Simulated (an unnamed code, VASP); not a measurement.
## Two plane-wave programs on HfS2

```xyz
3
Lattice="3.6180 0.0000 0.0000 -1.8090 3.1333 0.0000 0.0000 0.0000 32.0000" Properties=species:S:1:pos:R:3 pbc="T T T"
Hf    0.0000    0.0000   16.0000
S     0.0000    2.0889   17.5310
S     1.8090    1.0444   14.4690
```

Alike in both runs: task single point; functional PBE; dispersion D3(BJ); k mesh 9 × 9 × 1; occupations gaussian, width 0.02 eV; no spin polarisation.

|  | VASP | unnamed code |
| --- | --- | --- |
| version | VASP 6.6.1 | unnamed code |
| potentials or method | VASP PAW PBE potentials, release 64 (Hf_pv, S), cutoff 400 eV | scalar-relativistic, plane waves, PAW |
| valence electrons in the cell | 22 | 38 |

The unnamed code gave:

| Property | Result |
| --- | --- |
| gap on the k mesh at the Fermi level (eV) | 1.02 |
| least direct gap on the mesh (eV) | 2.01 |
| rms of the force components (eV/Å) | 0.415 |

What did VASP give for the same quantities?

gap on the k mesh at the Fermi level (eV): 1.03; least direct gap on the mesh (eV): 2.01; rms of the force components (eV/Å): 0.445.

Atom by atom the forces differ by 0.031 eV/Å (rms over components). VASP's potentials hold 22 valence electrons a cell and the unnamed code's 38, so a difference there can come from the potentials and not from the codes.

Spin-orbit coupling is off throughout.

Time and hardware:

- unnamed code: 9 s of wall time on 1 thread of an Arm Neoverse V2, started by `dft run input.yaml --threads 1 --pin off --max-ram 3072MiB --backend cpu --events-out ev --progress --plain --runs-dir out`.

Each run was timed once on a shared host, so it is rough. A run may also have computed things that aren't shown. The unnamed code was a development build. These times show the scale of the cost.
